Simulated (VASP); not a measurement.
# SnGe7 (P1) in VASP: single point with LDA

Aim: the single point of SnGe7 with LDA.

Everything below comes from runs of VASP 6.6.1. Logs are shortened: lines on timing, memory, paths and dates and some standing lists are left out, and cuts for length are marked.

### 1 The cell of the first run

The typed cell holds 32 atoms: a = 9.926 Å, b = 9.928 Å, c = 9.926 Å, α = 109.47°, β = 109.48°, γ = 109.47°.

### 2 Single point, LDA

INCAR reads:

```
SYSTEM = SnGe7
PREC = Accurate
ENCUT = 520
EDIFF = 1E-7
ISMEAR = 0
SIGMA = 0.01
LREAL = Auto
LASPH = .True.
NELM = 100
ALGO = Normal
ISIF = 2
LWAVE = .False.
LCHARG = .False.
NBANDS = 246
KPAR = 8
```

KPOINTS reads:

```
Automatic mesh
0
Gamma
  3 3 3
  0.5 0.5 0.5
```

POSCAR reads:

```
SnGe7
1.0
   -5.7318054067      5.7301051667      5.7301118313
    5.7325533149     -5.7313984618      5.7321530346
    5.7309937707      5.7305868258     -5.7314051264
Ge Sn
28 4
Direct
   -0.0090961928     -0.0128155381     -0.0091288008
   -0.0037409234     -0.0149938849      0.7468061849
   -0.0001118022      0.2376837074      0.4915300632
   -0.0004243118      0.5050941577      0.2370995197
   -0.0034779801      0.7464107002     -0.0007777589
   -0.0011390877      0.7525389848      0.2480065610
    0.2479867821     -0.0064970882      0.5001143381
    0.2513424029      0.0023261770      0.7534615652
    0.2517820693      0.2429980469      0.5083399580
    0.2630584535      0.5144991651      0.0073085741
    0.2524130108      0.5137969651      0.2472486687
    0.2523975348      0.7577912057      0.0074525610
    0.2510165552      0.7623881117      0.7639455473
    0.5048634776      0.0031298449      0.2526048860
    0.4974964088      0.0022556237      0.4973866486
    0.5024027513      0.2512835554      0.0020541262
    0.5092150397      0.2485372838      0.2487543749
    0.5050466195      0.5010929398      0.0061681460
    0.4987436561      0.4892989663      0.7547464469
    0.5018672156      0.7562324909      0.4909586165
    0.7592650890      0.0099308913      0.0084278109
    0.7501974250     -0.0043465459      0.2478469076
    0.7494617261      0.2521906150     -0.0012067160
    0.7369915343      0.2480426412      0.7477562267
    0.7383749654      0.4986377360      0.4999309756
    0.7457384111      0.4973608688      0.7506913068
    0.7521473543      0.7490042416      0.2489463407
    0.7466857166      0.7465234032      0.4939739521
   -0.0009964441      0.2483565537      0.7534325065
   -0.0008276356      0.5009225099      0.4975791271
    0.2508841667      0.2506401292      0.2487412553
    0.5004360121      0.7496855407      0.7498000800
```

Potentials or basis: VASP PAW LDA potentials, release 64 (Ge_d, Sn_d).

Started as:

```
$ cat potpaw_LDA.64/Ge_d/POTCAR potpaw_LDA.64/Sn_d/POTCAR > POTCAR
$ mpirun -np 8 vasp_std > vasp.out
```

OUTCAR:

```text
SYSTEM = SnGe7
   PREC = Accurate
   ENCUT = 520
   EDIFF = 1E-7
   ISMEAR = 0
   LREAL = Auto
   LASPH = .True.
   NELM = 100
   ISIF = 2

 ion  position               nearest neighbor table
   1  0.991  0.987  0.991-   2 2.43   5 2.44  21 2.44  31 2.59
   2  0.996  0.985  0.747-   1 2.43  28 2.45   8 2.46  29 2.58
   3  1.000  0.238  0.492-   9 2.43  22 2.43  29 2.57  30 2.60
   4  1.000  0.505  0.237-   6 2.43  11 2.45  23 2.46  30 2.60
   5  0.997  0.746  0.999-   1 2.44   6 2.44  26 2.48  12 2.48
   6  0.999  0.753  0.248-   4 2.43  27 2.44   5 2.44   7 2.46
[... 24 lines left out ...]
  31  0.251  0.251  0.249-  17 2.57   1 2.59   9 2.60  11 2.61
  32  0.500  0.750  0.750-  13 2.57  21 2.57  20 2.60  19 2.60

  LATTYP: Found a base centered monoclinic cell.
 ALAT       =    65.8481173849
 B/A-ratio  =     0.2461716457
 C/A-ratio  =     0.2886674014
 COS(beta)  =    -0.9972417207

  Lattice vectors:

 A1 = (   5.7349244951, -28.6540757419,  17.1970044907)
 A2 = (  17.1977236725, -28.6535940828,   5.7354875330)
 A3 = (  -5.7333649509,  17.1920904543,  -5.7334463297)

Analysis of symmetry for initial positions (statically):
=====================================================================
 Subroutine PRICEL returns:
 Original cell was already a primitive cell.

 Routine SETGRP: Setting up the symmetry group for a
 base centered monoclinic supercell.

 Subroutine GETGRP returns: Found  1 space group operations
 (whereof  1 operations were pure point group operations)
 out of a pool of  4 trial point group operations.

The static configuration has the point symmetry C_1 .

Analysis of symmetry for dynamics (positions and initial velocities):
=====================================================================
 Subroutine PRICEL returns:
 Original cell was already a primitive cell.

 Routine SETGRP: Setting up the symmetry group for a
 base centered monoclinic supercell.

 Subroutine GETGRP returns: Found  1 space group operations
 (whereof  1 operations were pure point group operations)
 out of a pool of  4 trial point group operations.

The dynamic configuration has the point symmetry C_1 .

 Subroutine INISYM returns: Found  1 space group operations
 (whereof  1 operations are pure point group operations),
 and found     1 'primitive' translations

----------------------------------------------------------------------------------------

                                     Primitive cell

  volume of cell :     752.9572

  direct lattice vectors                    reciprocal lattice vectors
    -5.731805407  5.730105167  5.730111831     0.000000486  0.087264612  0.087252639
     5.732553315 -5.731398462  5.732153035     0.087227344  0.000016022  0.087237103
     5.730993771  5.730586826 -5.731405126     0.087239213  0.087260945  0.000004153

  length of vectors
     9.925818860  9.928175776  9.926374952     0.123402332  0.123364995  0.123390246

  position of ions in fractional coordinates (direct lattice)
     0.990903807  0.987184462  0.990871199
     0.996259077  0.985006115  0.746806185
     0.999888198  0.237683707  0.491530063
     0.999575688  0.505094158  0.237099520
     0.996522020  0.746410700  0.999222241
     0.998860912  0.752538985  0.248006561
[... 24 lines left out ...]
     0.250884167  0.250640129  0.248741255
     0.500436012  0.749685541  0.749800080

  ion indices of the primitive-cell ions
   primitive index   ion index
                 1           1
                 2           2
                 3           3
                 4           4
                 5           5
                 6           6
[... 24 lines left out ...]
                31          31
                32          32

----------------------------------------------------------------------------------------

 KPOINTS: Automatic mesh

Automatic generation of k-mesh.
 Grid dimensions read from file:
 generate k-points for:    3    3    3

 Generating k-lattice:

  Cartesian coordinates                     Fractional coordinates (reciprocal lattice)
     0.000000162  0.029088204  0.029084213     0.333333333  0.000000000 -0.000000000
     0.029075781  0.000005341  0.029079034     0.000000000  0.333333333  0.000000000
     0.029079738  0.029086982  0.000001384     0.000000000 -0.000000000  0.333333333

  Length of vectors
     0.041134111  0.041121665  0.041130082

  Shift w.r.t. Gamma in fractional coordinates (k-lattice)
     0.500000000  0.500000000  0.500000000

 Subroutine IBZKPT returns following result:
 ===========================================

 Found     14 irreducible k-points:

 Following reciprocal coordinates:
            Coordinates               Weight
  0.166667  0.166667  0.166667      2.000000
  0.500000  0.166667  0.166667      2.000000
 -0.166667  0.166667  0.166667      2.000000
  0.166667  0.500000  0.166667      2.000000
  0.500000  0.500000  0.166667      2.000000
 -0.166667  0.500000  0.166667      2.000000
  0.166667 -0.166667  0.166667      2.000000
  0.500000 -0.166667  0.166667      2.000000
 -0.166667 -0.166667  0.166667      2.000000
  0.166667  0.166667  0.500000      2.000000
  0.500000  0.166667  0.500000      2.000000
 -0.166667  0.166667  0.500000      2.000000
  0.166667  0.500000  0.500000      2.000000
  0.500000  0.500000  0.500000      1.000000
   k-points           NKPTS =     14   k-points in BZ     NKDIM =     14   number of bands    NBANDS=    246
   number of dos      NEDOS =    301   number of ions     NIONS =     32
   total plane-waves  NPLWV = 512000
   dimension x,y,z NGX =    80 NGY =   80 NGZ =   80
   dimension x,y,z NGXF=   160 NGYF=  160 NGZF=  160
   ions per type =              28   4
   NGX,Y,Z   is equivalent  to a cutoff of  13.40, 13.40, 13.40 a.u.
   NGXF,Y,Z  is equivalent  to a cutoff of  26.80, 26.79, 26.80 a.u.
 SYSTEM =  SnGe7
   PREC   = accura    normal or accurate (medium, high low for compatibility)
   ISTART =      0    job   : 0-new  1-cont  2-samecut
   ICHARG =      2    charge: 1-file 2-atom 10-const
   ISPIN  =      1    spin polarized calculation?
   LNONCOLLINEAR =      F non collinear calculations
   LSORBIT =      F    spin-orbit coupling
   LASPH  =      T    aspherical Exc in radial PAW
   ENCUT  =  520.0 eV  38.22 Ry    6.18 a.u.  18.46 18.46 18.46*2*pi/ulx,y,z
   NELM   =    100;   NELMIN=  2; NELMDL= -5     # of ELM steps
   EDIFF  = 0.1E-06   stopping-criterion for ELM
   LREAL  =      T    real-space projection
   EDIFFG = 0.1E-05   stopping-criterion for IOM
   NSW    =      0    number of steps for IOM
   IBRION =     -1    ionic relax: 0-MD 1-quasi-New 2-CG
   NFREE  =      0    steps in history (QN), initial steepest desc. (CG)
   ISIF   =      2    stress and relaxation
   ISYM   =      2    0-nonsym 1-usesym 2-fastsym
   POTIM  = 0.5000    time-step for ionic-motion
   TEBEG  =    0.0;   TEEND  =   0.0 temperature during run
   PSTRESS=    0.0 pullay stress
   NELECT =     448.0000    total number of electrons
   NUPDOWN=      -1.0000    fix difference up-down
   EMIN   =  10.00;   EMAX   =-10.00  energy-range for DOS
   EFERMI =   0.00;   METHOD = LEGACY
   ISMEAR =     0;   SIGMA  =   0.01  broadening in eV -4-tet -1-fermi 0-gaus
   EFERMI_NEDOS =   21; number of points for ismear=-14 and -15
   IALGO  =     38    algorithm
   IMIX   =      4    mixing-type and parameters
     AMIX     =   0.40;   BMIX     =  1.00
     AMIX_MAG =   1.60;   BMIX_MAG =  1.00
  volume/ion in A,a.u.               =      23.53       158.79
  Fermi-wavevector in a.u.,A,eV,Ry     =   1.376926  2.602014 25.795645  1.895926
  Thomas-Fermi vector in A             =   2.502127
   LORBIT       =      0    0 simple, 1 ext, 2 COOP (PROOUT), +10 PAW based schemes
   GGA     = CA    functional components
   LHFCALC =     F    Hartree Fock is set to
   AEXX    =    0.0000 exact exchange contribution
   IVDW    =     0    specifies the selected vdW correction
   LEPSILON=     F    determine dielectric tensor
   LRPA    =     F    only Hartree local field effects (RPA)
 non-spin polarized calculation
 Gauss-broadening in eV      SIGMA  =   0.01
  energy-cutoff  :      520.00
  volume of cell :      752.96
 maximum number of plane-waves:     20293
 NGX is ok and might be reduce to    80

 number of electron     448.0000015 magnetization

 Free energy of the ion-electron system (eV)
  ---------------------------------------------------
  ext. energy  EPLUGINS =         0.00000000
  ---------------------------------------------------
  free energy    TOTEN  =      -162.63375312 eV

  energy without entropy =     -162.63375312  energy(sigma->0) =     -162.63375312

 E-fermi :   4.7504     XC(G=0): -10.2171

 val. band max:        4.6786941137   @ k =  -0.1667   0.1667   0.1667
 cond. band min:       4.9238213257   @ k =   0.5000   0.5000   0.5000
 fundamental gap:      0.2451272120
 Fermi energy:         4.7504137591

 k-point     1 :       0.1667    0.1667    0.1667
  band No.  band energies     occupation
      1     -19.9790      2.00000
      2     -19.9759      2.00000
      3     -19.9741      2.00000
      4     -19.9725      2.00000
      5     -19.9684      2.00000
      6     -19.9667      2.00000
[... 3335 lines left out ...]
    235       7.5195      0.00000
    236       7.5286      0.00000
 [bands above 236 left out]

------------------------ aborting loop because EDIFF is reached ----------------------------------------

  FORCE on cell =-STRESS in cart. coord.  units (eV):
  Direction    XX          YY          ZZ          XY          YZ          ZX
  --------------------------------------------------------------------------------------
  -------------------------------------------------------------------------------------
  Total        0.3796254      0.3744015      0.3870341      0.0171305     -0.0121003     -0.0046283
  in kB        0.8077846      0.7966688      0.8235491      0.0364511     -0.0257477     -0.0098482
  external PRESSURE =       0.8093342 kB  Pullay stress =       0.0000000 kB

 VOLUME and BASIS-vectors are now :
 -----------------------------------------------------------------------------
  energy-cutoff  :      520.00
  volume of cell :      752.96
      direct lattice vectors                 reciprocal lattice vectors
    -5.731805407  5.730105167  5.730111831     0.000000486  0.087264612  0.087252639
     5.732553315 -5.731398462  5.732153035     0.087227344  0.000016022  0.087237103
     5.730993771  5.730586826 -5.731405126     0.087239213  0.087260945  0.000004153

 POSITION                                       TOTAL-FORCE (eV/Angst)
 -----------------------------------------------------------------------------------
      5.65810      5.69831      5.65760         0.001041      0.000361      0.000650
      4.21618      4.34284      7.07463         0.000220     -0.001005      0.001160
     -1.55167      7.18396      4.27475         0.001248     -0.001555      0.001048
     -1.47508      4.19150      7.26404        -0.001057      0.000998     -0.001914
      4.29351      7.15833      4.26178        -0.002224      0.000218     -0.000386
      0.01002      2.83170      8.61583         0.002379     -0.000351      0.001017
[... 24 lines left out ...]
      1.42432      1.42651      1.44867         0.002617      0.001212     -0.001251
      5.72631      2.86760      2.86746        -0.000701     -0.000361     -0.000648
 -----------------------------------------------------------------------------------
    total drift:                                0.002516      0.006571     -0.004009

  FREE ENERGIE OF THE ION-ELECTRON SYSTEM (eV)
  ---------------------------------------------------
  free  energy   TOTEN  =      -162.6337531225 eV

  energy  without entropy=     -162.6337531225  energy(sigma->0) =     -162.63375312
```

Run time: 42 min. Hardware: 8 MPI ranks of Intel Xeon Platinum 8259CL at 2.50GHz (Skylake/Cascade Lake), shared host; peak memory 1.8 GiB.

Results:

```yaml
Free_energy: -162.6338 eV
Pressure: 0.1 GPa
Largest_force: 0.005 eV/Å
Band_gap_on_the_k_mesh: 0.25 eV (least direct gap 0.84 eV)
```

Forces on the atoms (eV/Å):
```
Ge   0.001  0.000  0.001
Ge   0.000 -0.001  0.001
Ge   0.001 -0.002  0.001
Ge  -0.001  0.001 -0.002
Ge  -0.002  0.000  0.000
Ge   0.002  0.000  0.001
Ge  -0.001  0.001 -0.002
Ge   0.001 -0.002  0.004
Ge  -0.001 -0.001  0.003
Ge  -0.003 -0.002  0.001
Ge   0.000  0.001 -0.003
Ge   0.001  0.000 -0.001
Ge  -0.002  0.001 -0.001
Ge  -0.001  0.001  0.000
Ge   0.000 -0.001  0.001
Ge  -0.001 -0.001  0.000
Ge  -0.001 -0.001 -0.001
Ge   0.000  0.000 -0.001
Ge   0.001 -0.002  0.001
Ge   0.001  0.002  0.000
Ge   0.001 -0.001  0.001
Ge   0.000 -0.002 -0.002
Ge   0.000  0.001 -0.001
Ge  -0.001  0.001  0.001
Ge   0.001  0.002  0.000
Ge   0.000  0.000  0.003
Ge   0.001  0.000  0.001
Ge  -0.001 -0.001  0.000
Sn   0.001  0.000 -0.001
Sn   0.000  0.005 -0.002
Sn   0.003  0.001 -0.001
Sn  -0.001  0.000 -0.001
```

Caveat: spin-orbit coupling is left out, which moves the levels of the heavy elements; a shifted mesh leaves out Γ, where band edges can lie.
